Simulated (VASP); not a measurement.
Slab: SnSe2, a slab with vacuum.

```
Sn Se
1.0
     3.75992    0.00000    0.00000
    -1.87996    3.25618    0.00000
     0.00000    0.00000   30.53192
Sn Se
1 2
Direct
  0.33333 0.66667 0.29477
  0.66667 0.33333 0.35060
  0.66667 0.33333 0.23895
```

Base run:

| Property | Result |
| --- | --- |
| Program | VASP 6.6.1 |
| Functional | PBE |
| Potentials or basis | VASP PAW PBE potentials, release 64 (Sn_d, Se) |
| Cutoff | 520 eV |
| k mesh | 12 × 12 × 1 |
| Occupations | fermi-dirac, width 0.02 eV |
| Spin | no spin polarisation |

Its results: band gap on the k mesh 0.05 eV, indirect (least direct gap 0.55 eV); largest force 0.307 eV/Å.

Task: The run is repeated on the same cell with these changes: functional from PBE to LDA; potentials or basis from VASP PAW PBE potentials, release 64 (Sn_d, Se) to VASP PAW LDA potentials, release 64 (Sn_d, Se). What comes out?

Result: Band gap on the k mesh zero (band 13 reaches -3.70 eV, above the bottom of band 14 at -3.75 eV); largest force 0.114 eV/Å.

Caveats: spin-orbit coupling is left out, which moves the levels of the heavy elements.

A k mesh can miss the band edges.

Wall-clock times with 3 atoms in the input: LDA single point, 2 min; PBE single point, 2.2 min. They ran on one MPI rank of Intel Xeon Platinum 8559C (Emerald Rapids). Launch command: `mpirun -np 1 vasp_std > vasp.out`. Each time covers all that its run computed. The hosts were shared with other jobs.
